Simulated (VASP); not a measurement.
Co:

```xyz
4
Lattice="2.4706 0.0000 0.0000 -1.2353 2.1396 0.0000 0.0000 0.0000 8.0882" Properties=species:S:1:pos:R:3 pbc="T T T"
Co    1.2353    0.7132    6.0662
Co    0.0000    0.0000    4.0441
Co    0.0000    1.4264    2.0221
Co    0.0000    0.0000    0.0000
```

Base run:

| Quantity | Value |
| --- | --- |
| Program | VASP 6.6.1 |
| Functional | PBEsol |
| Dispersion | D3(BJ) |
| Potentials or basis | VASP PAW PBE potentials, release 64 (Co) |
| Cutoff | 520 eV |
| k mesh | 12 × 12 × 4 |
| Occupations | fermi-dirac, width 0.05 eV |
| Spin | collinear spin, ferromagnetic start |
| Starting moments | [2.0, 2.0, 2.0, 2.0] μB |

Its results: pressure -12.4 GPa; net moment 6.55 μB per cell; site moments Co +1.66, +1.64 (each value once) μB.

Problem. The run is repeated on the same cell with these changes: functional from PBEsol to BLYP. What comes out?

Solution. Pressure -1.9 GPa; net moment 6.38 μB per cell; site moments Co +1.62, +1.59 (each value once) μB.

BLYP binds less tightly than PBEsol, so the same cell stands under more pressure.

Caveats: the PAW data sets were made with another functional, which shifts forces and pressure a little; the cell stands under tension (at least some runs).

Wall time of the runs with 4 atoms in the input: PBEsol+D3(BJ) single point, 71 s on one MPI rank of Intel Xeon 6975P-C (Granite Rapids); BLYP+D3(BJ) single point, 93 s on one MPI rank of AMD EPYC 9R45 (Zen 5). Launch command: `mpirun -np 1 vasp_std > vasp.out`. The times give a sense of scale, and aren't a controlled comparison. The hosts were shared, so the times are rough.
